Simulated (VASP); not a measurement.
# TePb (Fm-3m) in VASP: further runs, part 2 of 2

VASP 6.6.1.

## 4. Single point, r2SCAN+D3(BJ)

This run uses another cell than the first one, of 35.08 Å³/atom.

POSCAR

```
TePb
1.0
    0.0000000000      3.2735180337      3.2735180337
    3.2735180337      0.0000000000      3.2735180337
    3.2735180337      3.2735180337      0.0000000000
Pb Te
1 1
Direct
    0.0000000000      0.0000000000      0.0000000000
    0.5000000000      0.5000000000      0.5000000000
```

INCAR.step1

```
SYSTEM = TePb
ALGO     = Normal         ! electronic algorithm
EDIFF    = 1E-4           ! SCF threshold, eV
ENCUT    = 520            ! plane-wave cutoff, eV
GGA      = PE             ! functional
ISMEAR   = -1             ! smearing method
LASPH    = .True.         ! aspherical terms in the spheres
LCHARG   = .False.        ! write CHGCAR
LREAL    = .False.        ! projectors in reciprocal space
LWAVE    = .True.         ! write WAVECAR
NBANDS   = 17             ! bands
NELM     = 100            ! most SCF steps
PREC     = Accurate       ! precision mode
SIGMA    = 0.05           ! smearing width, eV
```

INCAR.step2

```
SYSTEM = TePb
ALGO     = Normal         ! electronic algorithm
EDIFF    = 1E-6           ! SCF threshold, eV
ENCUT    = 520            ! plane-wave cutoff, eV
ISIF     = 2              ! what is computed and relaxed
ISMEAR   = -1             ! smearing method
ISTART   = 1            
IVDW     = 12             ! dispersion correction
LASPH    = .True.         ! aspherical terms in the spheres
LCHARG   = .True.         ! write CHGCAR
LELF     = .True.         ! ELF
LMIXTAU  = .True.       
LREAL    = .False.        ! projectors in reciprocal space
LVHAR    = .True.       
LWAVE    = .False.        ! write WAVECAR
METAGGA  = R2SCAN         ! meta-GGA
NBANDS   = 17             ! bands
NELM     = 100            ! most SCF steps
PREC     = Accurate       ! precision mode
SIGMA    = 0.05           ! smearing width, eV
VDW_A1   = 0.49484001   
VDW_A2   = 5.73083694   
VDW_S6   = 1.0          
VDW_S8   = 0.78981345
```

KPOINTS

```
k-points
0
Gamma
  7 7 7
  0 0 0
```

Potentials or basis: VASP PAW PBE potentials, release 64 (Pb_d, Te).

Started as:

```bash
$ cat potpaw_PBE.64/Pb_d/POTCAR potpaw_PBE.64/Te/POTCAR > POTCAR
$ cp INCAR.step1 INCAR
$ mpirun -np 1 vasp_std > vasp.out
$ cp INCAR.step2 INCAR
$ mpirun -np 1 vasp_std > vasp.out
```

OUTCAR:

```text
SYSTEM = TePb
   EDIFF = 1E-6
   ENCUT = 520
   ISIF = 2
   ISMEAR = -1
   ISTART = 1
   IVDW = 12
   LASPH = .True.
   LREAL = .False.
   METAGGA = R2SCAN
   NELM = 100
   PREC = Accurate
 IVDW          = 12

 ion  position               nearest neighbor table
   1  0.000  0.000  0.000-   2 3.27   2 3.27   2 3.27   2 3.27   2 3.27   2 3.27
   2  0.500  0.500  0.500-   1 3.27   1 3.27   1 3.27   1 3.27   1 3.27   1 3.27

  LATTYP: Found a face centered cubic cell.
 ALAT       =     6.5470360674

  Lattice vectors:

 A1 = (   0.0000000000,   3.2735180337,   3.2735180337)
 A2 = (   3.2735180337,   0.0000000000,   3.2735180337)
 A3 = (   3.2735180337,   3.2735180337,   0.0000000000)

Analysis of symmetry for initial positions (statically):
=====================================================================
 Subroutine PRICEL returns:
 Original cell was already a primitive cell.

 Routine SETGRP: Setting up the symmetry group for a
 face centered cubic supercell.

 Subroutine GETGRP returns: Found 48 space group operations
 (whereof 48 operations were pure point group operations)
 out of a pool of 48 trial point group operations.

The static configuration has the point symmetry O_h .

Analysis of symmetry for dynamics (positions and initial velocities):
=====================================================================
 Subroutine PRICEL returns:
 Original cell was already a primitive cell.

 Routine SETGRP: Setting up the symmetry group for a
 face centered cubic supercell.

 Subroutine GETGRP returns: Found 48 space group operations
 (whereof 48 operations were pure point group operations)
 out of a pool of 48 trial point group operations.

The dynamic configuration has the point symmetry O_h .

 Subroutine INISYM returns: Found 48 space group operations
 (whereof 48 operations are pure point group operations),
 and found     1 'primitive' translations

----------------------------------------------------------------------------------------

                                     Primitive cell

  volume of cell :      70.1575

  direct lattice vectors                    reciprocal lattice vectors
     0.000000000  3.273518034  3.273518034    -0.152740872  0.152740872  0.152740872
     3.273518034  0.000000000  3.273518034     0.152740872 -0.152740872  0.152740872
     3.273518034  3.273518034  0.000000000     0.152740872  0.152740872 -0.152740872

  length of vectors
     4.629453600  4.629453600  4.629453600     0.264554951  0.264554951  0.264554951

  position of ions in fractional coordinates (direct lattice)
     0.000000000  0.000000000  0.000000000
     0.500000000  0.500000000  0.500000000

  ion indices of the primitive-cell ions
   primitive index   ion index
                 1           1
                 2           2

----------------------------------------------------------------------------------------

 KPOINTS: k-points

Automatic generation of k-mesh.
 Grid dimensions read from file:
 generate k-points for:    7    7    7

 Generating k-lattice:

  Cartesian coordinates                     Fractional coordinates (reciprocal lattice)
    -0.021820125  0.021820125  0.021820125     0.142857143  0.000000000  0.000000000
     0.021820125 -0.021820125  0.021820125     0.000000000  0.142857143  0.000000000
     0.021820125  0.021820125 -0.021820125     0.000000000  0.000000000  0.142857143

  Length of vectors
     0.037793564  0.037793564  0.037793564

  Shift w.r.t. Gamma in fractional coordinates (k-lattice)
     0.000000000  0.000000000  0.000000000

 Subroutine IBZKPT returns following result:
 ===========================================

 Found     20 irreducible k-points:

 Following reciprocal coordinates:
            Coordinates               Weight
  0.000000  0.000000  0.000000      1.000000
  0.142857  0.000000  0.000000      8.000000
  0.285714  0.000000  0.000000      8.000000
  0.428571  0.000000  0.000000      8.000000
  0.142857  0.142857  0.000000      6.000000
  0.285714  0.142857  0.000000     24.000000
[... 12 lines left out ...]
 -0.428571  0.428571  0.142857     24.000000
 -0.285714  0.428571  0.142857     24.000000
   k-points           NKPTS =     20   k-points in BZ     NKDIM =     20   number of bands    NBANDS=     17
   number of dos      NEDOS =    301   number of ions     NIONS =      2
   total plane-waves  NPLWV =  46656
   dimension x,y,z NGX =    36 NGY =   36 NGZ =   36
   dimension x,y,z NGXF=    72 NGYF=   72 NGZF=   72
   ions per type =               1   1
   NGX,Y,Z   is equivalent  to a cutoff of  12.93, 12.93, 12.93 a.u.
   NGXF,Y,Z  is equivalent  to a cutoff of  25.86, 25.86, 25.86 a.u.
 SYSTEM =  TePb
   PREC   = accura    normal or accurate (medium, high low for compatibility)
   ISTART =      1    job   : 0-new  1-cont  2-samecut
   ICHARG =      0    charge: 1-file 2-atom 10-const
   ISPIN  =      1    spin polarized calculation?
   LNONCOLLINEAR =      F non collinear calculations
   LSORBIT =      F    spin-orbit coupling
   LASPH  =      T    aspherical Exc in radial PAW
   ENCUT  =  520.0 eV  38.22 Ry    6.18 a.u.   8.61  8.61  8.61*2*pi/ulx,y,z
   NELM   =    100;   NELMIN=  2; NELMDL=  0     # of ELM steps
   EDIFF  = 0.1E-05   stopping-criterion for ELM
   LREAL  =      F    real-space projection
   EDIFFG = 0.1E-04   stopping-criterion for IOM
   NSW    =      0    number of steps for IOM
   IBRION =     -1    ionic relax: 0-MD 1-quasi-New 2-CG
   NFREE  =      0    steps in history (QN), initial steepest desc. (CG)
   ISIF   =      2    stress and relaxation
   ISYM   =      2    0-nonsym 1-usesym 2-fastsym
   POTIM  = 0.5000    time-step for ionic-motion
   TEBEG  =    0.0;   TEEND  =   0.0 temperature during run
   PSTRESS=    0.0 pullay stress
   NELECT =      20.0000    total number of electrons
   NUPDOWN=      -1.0000    fix difference up-down
   EMIN   =  10.00;   EMAX   =-10.00  energy-range for DOS
   EFERMI =   0.00;   METHOD = LEGACY
   ISMEAR =    -1;   SIGMA  =   0.05  broadening in eV -4-tet -1-fermi 0-gaus
   EFERMI_NEDOS =   21; number of points for ismear=-14 and -15
   IALGO  =     38    algorithm
   IMIX   =      4    mixing-type and parameters
     AMIX     =   0.40;   BMIX     =  1.00
     AMIX_MAG =   1.60;   BMIX_MAG =  1.00
  volume/ion in A,a.u.               =      35.08       236.72
  Fermi-wavevector in a.u.,A,eV,Ry     =   1.077441  2.036068 15.794714  1.160879
  Thomas-Fermi vector in A             =   2.213353
   LORBIT       =      0    0 simple, 1 ext, 2 COOP (PROOUT), +10 PAW based schemes
   METAGGA = R2SCAN    functional components
   LHFCALC =     F    Hartree Fock is set to
   AEXX    =    0.0000 exact exchange contribution
   IVDW    =    12    specifies the selected vdW correction
   LEPSILON=     F    determine dielectric tensor
   LRPA    =     F    only Hartree local field effects (RPA)
 non-spin polarized calculation
  energy-cutoff  :      520.00
  volume of cell :       70.16
 maximum number of plane-waves:      1917
   NGX = 17   NGY = 17   NGZ = 17

 number of electron      20.0000001 magnetization

 Free energy of the ion-electron system (eV)
  ---------------------------------------------------
  ext. energy  EPLUGINS =         0.00000000
  ---------------------------------------------------
  free energy    TOTEN  =       -82.70650620 eV

  energy without entropy =      -82.70650607  energy(sigma->0) =      -82.70650613

 E-fermi :   5.5877     XC(G=0):  -9.6282

 val. band max:        4.9175871492   @ k =   0.4286   0.0000   0.0000
 cond. band min:       6.2477532369   @ k =   0.4286   0.0000   0.0000
 fundamental gap:      1.3301660877
 Fermi energy:         5.5877275933

 k-point     1 :       0.0000    0.0000    0.0000
  band No.  band energies     occupation
      1     -12.3060      2.00000
      2     -12.3060      2.00000
      3     -12.2973      2.00000
      4     -12.2973      2.00000
      5     -12.2973      2.00000
      6      -7.1767      2.00000
[... 9 lines left out ...]
     16      11.2805      0.00000
     17      12.9614      0.00000
[... 361 lines left out ...]
 k-point    20 :      -0.2857    0.4286    0.1429
  band No.  band energies     occupation
      1     -12.3443      2.00000
      2     -12.3082      2.00000
      3     -12.2933      2.00000
      4     -12.2873      2.00000
      5     -12.2765      2.00000
      6      -5.4177      2.00000
[... 9 lines left out ...]
     16      15.8343      0.00000
     17      16.2735      0.00000

------------------------ aborting loop because EDIFF is reached ----------------------------------------

 Edisp (eV)   -0.36355

 E8    (eV) :    -0.1403

  FORCE on cell =-STRESS in cart. coord.  units (eV):
  Direction    XX          YY          ZZ          XY          YZ          ZX
  --------------------------------------------------------------------------------------
  -------------------------------------------------------------------------------------
  Total      -0.45721    -0.45721    -0.45721    -0.00000    -0.00000     0.00000
  in kB     -10.44128   -10.44128   -10.44128    -0.00000    -0.00000     0.00000
  external pressure =      -10.44 kB  Pullay stress =        0.00 kB

 VOLUME and BASIS-vectors are now :
 -----------------------------------------------------------------------------
  energy-cutoff  :      520.00
  volume of cell :       70.16
      direct lattice vectors                 reciprocal lattice vectors
     0.000000000  3.273518034  3.273518034    -0.152740872  0.152740872  0.152740872
     3.273518034  0.000000000  3.273518034     0.152740872 -0.152740872  0.152740872
     3.273518034  3.273518034  0.000000000     0.152740872  0.152740872 -0.152740872

 POSITION                                       TOTAL-FORCE (eV/Angst)
 -----------------------------------------------------------------------------------
      0.00000      0.00000      0.00000         0.000000     -0.000000     -0.000000
      3.27352      3.27352      3.27352         0.000000      0.000000      0.000000
 -----------------------------------------------------------------------------------
    total drift:                               -0.000000      0.000000      0.000000

  FREE ENERGIE OF THE ION-ELECTRON SYSTEM (eV)
  ---------------------------------------------------
  free  energy   TOTEN  =       -83.0700539899 eV

  energy  without entropy=      -83.0700538628  energy(sigma->0) =      -83.07005393
```

It took 41 s on 1 thread of Intel Xeon 6975P-C (Granite Rapids), shared host; peak memory 0.22 GiB.

Results:

| Property | Result |
| --- | --- |
| Free energy | -83.0701 eV |
| Pressure | -1.0 GPa |
| Dispersion energy per atom | -0.182 eV |

Levels at points of the mesh, in eV from the Fermi level:
| k point | band 6 | band 7 | band 8 | band 9 | band 10 | band 11 | band 12 | band 13 | band 14 | band 15 |
| --- | --- | --- | --- | --- | --- | --- | --- | --- | --- | --- |
| (0.00, 0.00, 0.00) | -12.76 | -6.32 | -1.92 | -1.92 | -1.92 | 3.72 | 3.72 | 3.72 | 5.69 | 5.69 |

Caveat: this odd mesh misses L, so gap, dielectric constants and Born charges aren't listed; the PAW data sets were made with another functional, which shifts forces and pressure a little; spin-orbit coupling is left out, which moves the levels of the heavy elements.

## 5. Single point, r2SCAN+D3(BJ)

This run uses another cell than the first one, of 35.75 Å³/atom.

POSCAR

```
TePb
1.0
    0.0000000000      3.2943690292      3.2943690292
    3.2943690292      0.0000000000      3.2943690292
    3.2943690292      3.2943690292      0.0000000000
Pb Te
1 1
Direct
    0.0000000000      0.0000000000      0.0000000000
    0.5000000000      0.5000000000      0.5000000000
```

INCAR.step1

```
ALGO = Normal ; EDIFF = 1E-4
ENCUT = 520 ; GGA = PE
ISMEAR = -1 ; LASPH = True
LCHARG = False ; LREAL = False
LWAVE = True ; NBANDS = 17
NELM = 80 ; PREC = Accurate
SIGMA = 0.05
```

INCAR.step2

```
ALGO = Normal ; EDIFF = 1E-7
ENCUT = 520 ; ISIF = 2
ISMEAR = -1 ; ISTART = 1
IVDW = 12 ; LASPH = True
LCHARG = True ; LELF = True
LMIXTAU = True ; LREAL = False
LVHAR = True ; LWAVE = False
METAGGA = R2SCAN ; NBANDS = 17
NELM = 80 ; PREC = Accurate
SIGMA = 0.05 ; VDW_A1 = 0.49484001
VDW_A2 = 5.73083694 ; VDW_S6 = 1.0
VDW_S8 = 0.78981345
```

KPOINTS

```
k-points
0
Gamma
  7 7 7
```

Started as:

```bash
$ cat potpaw_PBE.64/Pb_d/POTCAR potpaw_PBE.64/Te/POTCAR > POTCAR
$ cp INCAR.step1 INCAR
$ mpirun -np 1 vasp_std > vasp.out
$ cp INCAR.step2 INCAR
$ mpirun -np 1 vasp_std > vasp.out
```

Wall time 48 s (1 thread of Intel Xeon 6975P-C (Granite Rapids), shared host); peak memory 0.23 GiB.

The run converged. Its results:

| Quantity | Value |
| --- | --- |
| Free energy | -83.0589 eV |
| Pressure | -1.6 GPa |
| Dispersion energy per atom | -0.179 eV |

Levels at points of the mesh, in eV from the Fermi level:
```tsv
k point	band 6	band 7	band 8	band 9	band 10	band 11	band 12	band 13	band 14	band 15
(0.00, 0.00, 0.00)	-12.62	-6.39	-1.86	-1.86	-1.86	3.68	3.68	3.68	5.72	5.72
```

Caveat: this odd mesh misses L, so gap, dielectric constants and Born charges aren't listed; the PAW data sets were made with another functional, which shifts forces and pressure a little; spin-orbit coupling is left out, which moves the levels of the heavy elements.

## 6. The runs side by side

| cell | pressure (GPa) |
| --- | --- |
| a = 4.569 Å, angles 60.0°, 2 atoms | 0.6 |
| a = 4.600 Å, angles 60.0°, 2 atoms | -0.3 |
| a = 4.629 Å, angles 60.0°, 2 atoms | -1.0 |
| a = 4.659 Å, angles 60.0°, 2 atoms | -1.6 |

Alike in all rows: task single point; level r2SCAN+D3(BJ); potentials or basis VASP PAW PBE potentials, release 64 (Pb_d, Te); no spin polarisation; k mesh 7 × 7 × 7; cutoff (eV) 520; smearing fermi-dirac 0.05 eV.

Caveats: the PAW data sets were made with another functional, which shifts forces and pressure a little; spin-orbit coupling is left out, which moves the levels of the heavy elements.

Absolute energies hang on the potentials; compare differences alone.
